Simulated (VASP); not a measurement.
The system is InSb.

```xyz
2
Lattice="0.0000 3.2795 3.2795 3.2795 0.0000 3.2795 3.2795 3.2795 0.0000" Properties=species:S:1:pos:R:3 pbc="T T T"
In    0.0000    0.0000    0.0000
Sb    1.6398    1.6398    1.6398
```

Base run:

```yaml
Program: VASP 6.6.1
Functional: HSE06
Potentials_or_basis: VASP PAW PBE potentials, release 64 (In_d, Sb)
Cutoff: 520 eV
k_mesh: 4 × 4 × 4
Occupations: fermi-dirac, width 0.02 eV
Spin: no spin polarisation
```

Its results: band gap on the k mesh 0.32 eV; pressure -0.6 GPa.

Task: The run is repeated on the same cell with these changes: functional from HSE06 to PBE0; occupations from fermi-dirac, width 0.02 eV to gaussian, width 0.01 eV. What comes out?

Result: Band gap on the k mesh 0.99 eV; pressure -0.8 GPa.

Caveats: the PAW data sets were made with another functional, which shifts forces and pressure a little; spin-orbit coupling is left out, which moves the levels of the heavy elements.

Wall time of the runs with 2 atoms in the input: HSE06 single point, 6.4 min; PBE0 single point, 7.7 min. They ran on one MPI rank of Intel Xeon 6975P-C (Granite Rapids). Launch command: `mpirun -np 1 vasp_std > vasp.out`. Each time covers all that its run computed. The hosts were shared, so the times are rough.
